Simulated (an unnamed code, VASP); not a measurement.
## ZrS2: VASP beside the unnamed code

```xyz
9
Lattice="6.2490 0.0000 0.0000 -3.1245 5.4118 0.0000 0.0000 0.0000 24.0400" Properties=species:S:1:pos:R:3 pbc="T T T"
S     2.0830    3.6078   13.7330
S    -1.0306    5.4011   13.7328
S     5.2221    1.8082   13.7328
S     1.0553    1.7965   16.6161
S     4.1671    3.6037   16.6161
S     1.0518    5.4170   16.6161
Zr    0.0084    3.6058   15.1945
Zr    0.0084   -0.0021   15.1723
Zr    3.1329    1.8018   15.1612
```

Alike in both runs: task single point; functional LDA; k mesh 6 × 6 × 1; occupations gaussian, width 0.04 eV; no spin polarisation.

```csv
,VASP,unnamed code
version,VASP 6.6.1,unnamed code
potentials or method,"VASP PAW LDA potentials, release 64 (S, Zr_sv), cutoff 520 eV","scalar-relativistic, plane waves, PAW"
valence electrons in the cell,72,72
```

VASP gave:

| Item | Value |
| --- | --- |
| gap on the k mesh at the Fermi level (eV) | 0.96 |
| least direct gap on the mesh (eV) | 1.51 |
| rms of the force components (eV/Å) | 0.012 |

Q: Which values does the unnamed code return?

A: gap on the k mesh at the Fermi level (eV): 0.97; least direct gap on the mesh (eV): 1.51; rms of the force components (eV/Å): 0.015.

LDA's correlation is that of Perdew and Zunger in VASP and of Perdew and Wang (1992) in the unnamed code. The unnamed code's warnings: xc potential rough in thin density.

Cost of the runs:

- unnamed code: 11 s of wall time on 4 threads of an Intel Xeon 6975P-C (Granite Rapids), started by `dft run input.yaml --threads 4 --pin off --max-ram 11264MiB --backend cpu --events-out ev --progress --plain --runs-dir out`.

Each run was timed once on a shared host, so it is rough. A time includes anything else that the run computed. The unnamed code was a development build. These times show the scale of the cost.
